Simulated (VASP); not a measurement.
# ReP2 (P-3m1) in VASP: notebook

ReP2 is run at these levels: PBEsol; tasks: single point.

Everything below comes from runs of VASP 6.6.1. Logs are shortened: lines on timing, memory, paths and dates and some standing lists are left out, and cuts for length are marked.

## (1) The cell of the first run

Symmetry: P-3m1, No. 164, trigonal system. Conventional cell: a = 3.086 Å, b = 3.086 Å, c = 5.171 Å, α = 90.00°, β = 90.00°, γ = 120.00°. Within 3.2 Å of Re (site symmetry -3m) lie 6 P at 2.44 Å and 6 Re at 3.09 Å. P (site symmetry 3m) has 3 Re at 2.44 Å and 9 P at 2.56 to 3.09 Å within 3.2 Å.

## (2) Single point, PBEsol (14.22 Å³/atom)

Contents of INCAR:

```
SYSTEM = ReP2
PREC = Accurate
ENCUT = 520
EDIFF = 1E-6
ISMEAR = 0
SIGMA = 0.05
LREAL = .False.
LASPH = .True.
NELM = 80
ALGO = Normal
ISIF = 2
LWAVE = .False.
LCHARG = .False.
GGA = PS
NBANDS = 16
```

Contents of KPOINTS:

```
Automatic mesh
0
Gamma
  12 12 6
  0 0 0
```

Contents of POSCAR:

```
ReP2
1.0
    3.0863430217      0.0000000000      0.0000000000
   -1.5431715108      2.6728514616      0.0000000000
    0.0000000000      0.0000000000      5.1708718697
Re P
1 2
Direct
    0.0000000000      0.0000000000      0.0000000000
    0.3333333333      0.6666666667      0.3222781076
    0.6666666667      0.3333333333      0.6777218924
```

Potentials or basis: VASP PAW PBE potentials, release 64 (Re, P).

Launch:

```
> cat potpaw_PBE.64/Re/POTCAR potpaw_PBE.64/P/POTCAR > POTCAR
> mpirun -np 1 vasp_std > vasp.out
```

OUTCAR:

```text
SYSTEM = ReP2
   PREC = Accurate
   ENCUT = 520
   EDIFF = 1E-6
   ISMEAR = 0
   LREAL = .False.
   LASPH = .True.
   NELM = 80
   ISIF = 2
   GGA = PS

 ion  position               nearest neighbor table
   1  0.000  0.000  0.000-   2 2.44   3 2.44   2 2.44   3 2.44   3 2.44   2 2.44
   2  0.333  0.667  0.322-   1 2.44   1 2.44   1 2.44   3 2.56   3 2.56   3 2.56
   3  0.667  0.333  0.678-   1 2.44   1 2.44   1 2.44   2 2.56   2 2.56   2 2.56

  LATTYP: Found a hexagonal cell.
 ALAT       =     3.0863430217
 C/A-ratio  =     1.6754041380

  Lattice vectors:

 A1 = (   3.0863430217,   0.0000000000,   0.0000000000)
 A2 = (  -1.5431715108,   2.6728514616,   0.0000000000)
 A3 = (   0.0000000000,   0.0000000000,   5.1708718697)

Analysis of symmetry for initial positions (statically):
=====================================================================
 Subroutine PRICEL returns:
 Original cell was already a primitive cell.

 Routine SETGRP: Setting up the symmetry group for a
 hexagonal supercell.

 Subroutine GETGRP returns: Found 12 space group operations
 (whereof 12 operations were pure point group operations)
 out of a pool of 24 trial point group operations.

The static configuration has the point symmetry D_3d.

Analysis of symmetry for dynamics (positions and initial velocities):
=====================================================================
 Subroutine PRICEL returns:
 Original cell was already a primitive cell.

 Routine SETGRP: Setting up the symmetry group for a
 hexagonal supercell.

 Subroutine GETGRP returns: Found 12 space group operations
 (whereof 12 operations were pure point group operations)
 out of a pool of 24 trial point group operations.

The dynamic configuration has the point symmetry D_3d.

 Subroutine INISYM returns: Found 12 space group operations
 (whereof 12 operations are pure point group operations),
 and found     1 'primitive' translations

----------------------------------------------------------------------------------------

                                     Primitive cell

  volume of cell :      42.6563

  direct lattice vectors                    reciprocal lattice vectors
     3.086343022  0.000000000  0.000000000     0.324008055  0.187066138  0.000000000
    -1.543171511  2.672851462  0.000000000     0.000000000  0.374132276  0.000000000
     0.000000000  0.000000000  5.170871870     0.000000000  0.000000000  0.193390984

  length of vectors
     3.086343022  3.086343022  5.170871870     0.374132276  0.374132276  0.193390984

  position of ions in fractional coordinates (direct lattice)
     0.000000000  0.000000000  0.000000000
     0.333333333  0.666666667  0.322278108
     0.666666667  0.333333333  0.677721892

  ion indices of the primitive-cell ions
   primitive index   ion index
                 1           1
                 2           2
                 3           3

----------------------------------------------------------------------------------------

 KPOINTS: Automatic mesh

Automatic generation of k-mesh.
 Grid dimensions read from file:
 generate k-points for:   12   12    6

 Generating k-lattice:

  Cartesian coordinates                     Fractional coordinates (reciprocal lattice)
     0.027000671  0.015588845  0.000000000     0.083333333  0.000000000  0.000000000
     0.000000000  0.031177690  0.000000000     0.000000000  0.083333333  0.000000000
     0.000000000  0.000000000  0.032231831     0.000000000  0.000000000  0.166666667

  Length of vectors
     0.031177690  0.031177690  0.032231831

  Shift w.r.t. Gamma in fractional coordinates (k-lattice)
     0.000000000  0.000000000  0.000000000

 Subroutine IBZKPT returns following result:
 ===========================================

 Found    100 irreducible k-points:

 Following reciprocal coordinates:
            Coordinates               Weight
  0.000000  0.000000  0.000000      1.000000
  0.083333  0.000000  0.000000      6.000000
  0.166667  0.000000  0.000000      6.000000
  0.250000  0.000000  0.000000      6.000000
  0.333333  0.000000  0.000000      6.000000
  0.416667  0.000000  0.000000      6.000000
[... 16 lines left out ...]
  0.166667  0.000000  0.166667      6.000000
  0.000000  0.166667  0.166667      6.000000
 [... further k-points ...]
   k-points           NKPTS =    100   k-points in BZ     NKDIM =    100   number of bands    NBANDS=     16
   number of dos      NEDOS =    301   number of ions     NIONS =      3
   total plane-waves  NPLWV =  23040
   dimension x,y,z NGX =    24 NGY =   24 NGZ =   40
   dimension x,y,z NGXF=    48 NGYF=   48 NGZF=   80
   ions per type =               1   2
   NGX,Y,Z   is equivalent  to a cutoff of  12.93, 12.93, 12.86 a.u.
   NGXF,Y,Z  is equivalent  to a cutoff of  25.86, 25.86, 25.72 a.u.
 SYSTEM =  ReP2
   PREC   = accura    normal or accurate (medium, high low for compatibility)
   ISTART =      0    job   : 0-new  1-cont  2-samecut
   ICHARG =      2    charge: 1-file 2-atom 10-const
   ISPIN  =      1    spin polarized calculation?
   LNONCOLLINEAR =      F non collinear calculations
   LSORBIT =      F    spin-orbit coupling
   LASPH  =      T    aspherical Exc in radial PAW
   ENCUT  =  520.0 eV  38.22 Ry    6.18 a.u.   5.74  5.74  9.61*2*pi/ulx,y,z
   NELM   =     80;   NELMIN=  2; NELMDL= -5     # of ELM steps
   EDIFF  = 0.1E-05   stopping-criterion for ELM
   LREAL  =      F    real-space projection
   EDIFFG = 0.1E-04   stopping-criterion for IOM
   NSW    =      0    number of steps for IOM
   IBRION =     -1    ionic relax: 0-MD 1-quasi-New 2-CG
   NFREE  =      0    steps in history (QN), initial steepest desc. (CG)
   ISIF   =      2    stress and relaxation
   ISYM   =      2    0-nonsym 1-usesym 2-fastsym
   POTIM  = 0.5000    time-step for ionic-motion
   TEBEG  =    0.0;   TEEND  =   0.0 temperature during run
   PSTRESS=    0.0 pullay stress
   NELECT =      17.0000    total number of electrons
   NUPDOWN=      -1.0000    fix difference up-down
   EMIN   =  10.00;   EMAX   =-10.00  energy-range for DOS
   EFERMI =   0.00;   METHOD = LEGACY
   ISMEAR =     0;   SIGMA  =   0.05  broadening in eV -4-tet -1-fermi 0-gaus
   EFERMI_NEDOS =   21; number of points for ismear=-14 and -15
   IALGO  =     38    algorithm
   IMIX   =      4    mixing-type and parameters
     AMIX     =   0.40;   BMIX     =  1.00
     AMIX_MAG =   1.60;   BMIX_MAG =  1.00
  volume/ion in A,a.u.               =      14.22        95.95
  Fermi-wavevector in a.u.,A,eV,Ry     =   1.204750  2.276647 19.747797  1.451422
  Thomas-Fermi vector in A             =   2.340466
   LORBIT       =      0    0 simple, 1 ext, 2 COOP (PROOUT), +10 PAW based schemes
   GGA     = PS    functional components
   LHFCALC =     F    Hartree Fock is set to
   AEXX    =    0.0000 exact exchange contribution
   IVDW    =     0    specifies the selected vdW correction
   LEPSILON=     F    determine dielectric tensor
   LRPA    =     F    only Hartree local field effects (RPA)
 non-spin polarized calculation
 Gauss-broadening in eV      SIGMA  =   0.05
  energy-cutoff  :      520.00
  volume of cell :       42.66
 maximum number of plane-waves:      1172
 NGX is ok and might be reduce to    24

 number of electron      17.0000000 magnetization

 Free energy of the ion-electron system (eV)
  ---------------------------------------------------
  ext. energy  EPLUGINS =         0.00000000
  ---------------------------------------------------
  free energy    TOTEN  =       -25.48748441 eV

  energy without entropy =      -25.48612601  energy(sigma->0) =      -25.48680521

 E-fermi :   9.5714     XC(G=0): -12.3525

 val. band max:        9.5665157545   @ k =  -0.2500  -0.4167   0.3333
 cond. band min:       9.5888460862   @ k =   0.0000   0.4167   0.3333
 fundamental gap:      0.0223303316
 Fermi energy:         9.5713975149

 k-point     1 :       0.0000    0.0000    0.0000
  band No.  band energies     occupation
      1      -6.0137      2.00000
      2      -0.8954      2.00000
      3       0.8329      2.00000
      4       6.0605      2.00000
      5       6.0605      2.00000
      6       7.3820      2.00000
[... 8 lines left out ...]
     15      17.8931      0.00000
     16      17.8931      0.00000

 k-point     2 :       0.0833    0.0000    0.0000
  band No.  band energies     occupation
      1      -5.8711      2.00000
      2      -0.8710      2.00000
      3       1.0159      2.00000
      4       5.8436      2.00000
      5       6.1690      2.00000
      6       7.3850      2.00000
[... 8 lines left out ...]
     15      17.6431      0.00000
     16      18.3131      0.00000

 k-point     3 :       0.1667    0.0000    0.0000
  band No.  band energies     occupation
      1      -5.4495      2.00000
      2      -0.8081      2.00000
      3       1.5386      2.00000
      4       5.3112      2.00000
      5       6.4280      2.00000
      6       7.1416      2.00000
[... 8 lines left out ...]
     15      18.5046      0.00000
     16      19.3014      0.00000

 k-point     4 :       0.2500    0.0000    0.0000
  band No.  band energies     occupation
      1      -4.7674      2.00000
      2      -0.7418      2.00000
      3       2.3062      2.00000
      4       4.4921      2.00000
      5       6.1770      2.00000
      6       6.6033      2.00000
[... 8 lines left out ...]
     15      17.7649      0.00000
     16      19.8425      0.00000
[... 324 lines left out ...]
 k-point    22 :       0.0000    0.0833    0.1667
  band No.  band energies     occupation
      1      -5.7262      2.00000
      2      -1.6946      2.00000
      3       1.9517      2.00000
      4       5.8753      2.00000
      5       6.1536      2.00000
      6       7.2193      2.00000
[... 8 lines left out ...]
     15      17.5304      0.00000
     16      18.9965      0.00000

 k-point    23 :       0.1667    0.0000    0.1667
  band No.  band energies     occupation
      1      -5.3087      2.00000
      2      -1.5004      2.00000
      3       2.3454      2.00000
      4       5.2349      2.00000
      5       6.5470      2.00000
      6       7.0240      2.00000
[... 8 lines left out ...]
     15      18.7066      0.00000
     16      18.9290      0.00000

 k-point    24 :       0.0000    0.1667    0.1667
  band No.  band energies     occupation
      1      -5.3216      2.00000
      2      -1.4148      2.00000
      3       2.1742      2.00000
      4       5.4486      2.00000
      5       6.3293      2.00000
      6       6.9204      2.00000
[... 8 lines left out ...]
     15      17.2799      0.00000
     16      18.6640      0.00000

 [... further k-points ...]

------------------------ aborting loop because EDIFF is reached ----------------------------------------

  FORCE on cell =-STRESS in cart. coord.  units (eV):
  Direction    XX          YY          ZZ          XY          YZ          ZX
  --------------------------------------------------------------------------------------
  -------------------------------------------------------------------------------------
  Total       -1.2379344     -1.2379344     -1.1858647     -0.0000000     -0.0000000     -0.0000000
  in kB      -46.4970509    -46.4970509    -44.5413042     -0.0000000     -0.0000000     -0.0000000
  external PRESSURE =     -45.8451353 kB  Pullay stress =       0.0000000 kB

 VOLUME and BASIS-vectors are now :
 -----------------------------------------------------------------------------
  energy-cutoff  :      520.00
  volume of cell :       42.66
      direct lattice vectors                 reciprocal lattice vectors
     3.086343022  0.000000000  0.000000000     0.324008055  0.187066138  0.000000000
    -1.543171511  2.672851462  0.000000000     0.000000000  0.374132276  0.000000000
     0.000000000  0.000000000  5.170871870     0.000000000  0.000000000  0.193390984

 POSITION                                       TOTAL-FORCE (eV/Angst)
 -----------------------------------------------------------------------------------
      0.00000      0.00000      0.00000         0.000000      0.000000      0.000000
     -0.00000      1.78190      1.66646        -0.000000      0.000000      0.055158
      1.54317      0.89095      3.50441         0.000000     -0.000000     -0.055158
 -----------------------------------------------------------------------------------
    total drift:                                0.000000      0.000000      0.000000

  FREE ENERGIE OF THE ION-ELECTRON SYSTEM (eV)
  ---------------------------------------------------
  free  energy   TOTEN  =       -25.4874844140 eV

  energy  without entropy=      -25.4861260054  energy(sigma->0) =      -25.48680521
```

Run time: 27 s. Hardware: 1 thread of Intel Xeon 8481C, shared host; peak memory 0.21 GiB.

Results:

```yaml
Free_energy: -25.4875 eV
Pressure: -4.6 GPa
Largest_force: 0.055 eV/Å
Band_gap_on_the_k_mesh: zero (an odd number of electrons rules out a gap without spin polarisation)
```

Forces in eV/Å, atoms in the order of the input:
```
Re   0.000  0.000  0.000
P    0.000  0.000  0.055
P    0.000  0.000 -0.055
```

Levels at points of the mesh, in eV from the Fermi level:
```tsv
k point	band 6	band 7	band 8	band 9	band 10	band 11
(0.00, 0.00, 0.00)	-2.19	-1.13	-1.13	2.72	2.72	2.84
(0.50, 0.00, 0.00)	-3.26	-2.80	-1.64	-1.49	1.26	2.38
(0.00, 0.00, 0.50)	-3.41	-1.26	-1.26	1.10	1.10	2.99
(0.50, 0.00, 0.50)	-3.99	-3.41	0.87	1.24	1.24	1.95
```

Caveat: the cell stands under tension; the PAW data sets were made with another functional, which shifts forces and pressure a little; spin-orbit coupling is left out, which moves the levels of the heavy elements; an odd number of electrons without spin polarisation forces a metal; a magnetic or distorted state may lie lower.

## (3) Single point, PBEsol

This run uses another cell than the first one, of 13.67 Å³/atom.

Contents of INCAR:

```
SYSTEM = ReP2
ALGO = Normal
EDIFF = 1E-6
ENCUT = 560
GGA = PS
GGA_COMPAT = .False.
ISIF = 2
ISMEAR = 0
ISYM = 0
LASPH = .True.
LCHARG = .True.
LELF = .True.
LREAL = .False.
LVHAR = .True.
LWAVE = .False.
NBANDS = 20
NELM = 120
PREC = Accurate
SIGMA = 0.05
```

Contents of KPOINTS:

```
k-points
0
Gamma
  12 12 6
  0 0 0
```

Contents of POSCAR:

```
ReP2
1.0
    3.0483626250      0.0000000000      0.0000000000
   -1.5241813125      2.6399594732      0.0000000000
    0.0000000000      0.0000000000      5.0966588660
Re P
1 2
Direct
    0.0000000000      0.0000000000      0.0000000000
    0.3333333333      0.6666666667      0.3284640864
    0.6666666667      0.3333333333      0.6715359136
```

Potentials or basis: VASP PAW PBE potentials, release 64 (Re_sv_GW, P).

Launch:

```
> cat potpaw_PBE.64/Re_sv_GW/POTCAR potpaw_PBE.64/P/POTCAR > POTCAR
> mpirun -np 1 vasp_std > vasp.out
```

Run time: 1.8 min. Hardware: 1 thread of Intel Xeon 6975P-C (Granite Rapids), shared host; peak memory 0.48 GiB.

Results (log left out):

* Free energy: -27.1972 eV
* Pressure: -0.4 GPa
* Largest force: 0.020 eV/Å
* Band gap on the k mesh: zero (an odd number of electrons rules out a gap without spin polarisation)

Forces on the atoms (eV/Å):
```
Re   0.000  0.000  0.000
P    0.000  0.000 -0.020
P    0.000  0.000  0.020
```

Stress tensor (GPa, compression positive):
```
-0.37  0.00  0.00
 0.00 -0.37  0.00
 0.00  0.00 -0.46
```

Levels at points of the mesh, in eV from the Fermi level:
| k point | band 9 | band 10 | band 11 | band 12 | band 13 | band 14 | band 15 | band 16 | band 17 | band 18 |
| --- | --- | --- | --- | --- | --- | --- | --- | --- | --- | --- |
| (0.00, 0.00, 0.00) | -3.50 | -2.30 | -1.07 | -1.07 | 2.63 | 2.63 | 2.83 | 2.83 | 4.16 | 5.46 |
| (0.50, 0.00, 0.00) | -4.91 | -3.23 | -2.70 | -1.89 | -1.56 | 1.45 | 2.61 | 3.50 | 5.72 | 6.63 |
| (0.00, 0.50, 0.00) | -4.91 | -3.23 | -2.70 | -1.89 | -1.56 | 1.45 | 2.61 | 3.50 | 5.72 | 6.63 |
| (0.50, 0.50, 0.00) | -4.91 | -3.23 | -2.70 | -1.89 | -1.56 | 1.45 | 2.61 | 3.50 | 5.72 | 6.63 |
| (0.00, 0.00, 0.50) | -3.38 | -3.38 | -1.24 | -1.24 | 0.97 | 0.97 | 3.52 | 5.93 | 5.93 | 7.00 |
| (0.50, 0.00, 0.50) | -4.77 | -4.10 | -3.56 | 1.05 | 1.42 | 1.44 | 1.77 | 2.71 | 3.29 | 4.67 |
| (0.00, 0.50, 0.50) | -4.77 | -4.10 | -3.56 | 1.05 | 1.42 | 1.44 | 1.77 | 2.71 | 3.29 | 4.67 |
| (0.50, 0.50, 0.50) | -4.77 | -4.10 | -3.56 | 1.05 | 1.42 | 1.44 | 1.77 | 2.71 | 3.29 | 4.67 |

Caveat: the PAW data sets were made with another functional, which shifts forces and pressure a little; spin-orbit coupling is left out, which moves the levels of the heavy elements; an odd number of electrons without spin polarisation forces a metal; a magnetic or distorted state may lie lower.

(Part 1 of 2 ends here.)

The gap in the log of VASP goes by the Fermi energy; the results here count the filled bands.